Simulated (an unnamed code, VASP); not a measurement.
**One calculation of BAs, two programs**

```
B As
1.0
    -0.01908    2.39670    2.39670
     2.39670   -0.01908    2.39670
     2.39670    2.39670   -0.01908
B As
1 1
Direct
  0.99969 0.99969 0.99969
  0.25031 0.25031 0.25031
```

Change from the starting cell: epitaxial_111 strain +1.0%.

Alike in both runs: task single point; functional r2SCAN; k mesh 10 × 10 × 10; occupations fermi-dirac, width 0.02 eV; non-collinear spin, spin-orbit coupling.

|  | VASP | unnamed code |
| --- | --- | --- |
| version | VASP 6.6.1 | unnamed code |
| potentials or method | VASP PAW PBE potentials, release 64 (B, As) | plane waves, PAW |
| plane-wave cutoff (eV) | 520 | 500 |
| valence electrons in the cell | 8 | 18 |

VASP gave:

```
pressure (GPa)                                                : -2.2
traceless stress, the component that is largest in VASP (GPa) : 1.21
```

Problem. What did the unnamed code give for the same quantities?

Solution. Pressure (GPa): -2.4; traceless stress, the component that is largest in VASP (GPa): 1.20.

VASP's potentials were made for PBE, not for r2SCAN. The functional is the same, so the differences come from potentials, cutoffs and numerics. VASP's potentials hold 8 valence electrons a cell and the unnamed code's 18, so a difference there can come from the potentials and not from the codes.

Time and hardware:

- unnamed code: 8.7 s of wall time on 1 NVIDIA H100 GPU, with 2 threads of an AMD EPYC 7R13 (Zen 3).

Each run was timed once on a host shared with other jobs, which can slow it. A time includes anything else that the run computed. The unnamed code was a development build. These times show the scale of the cost.
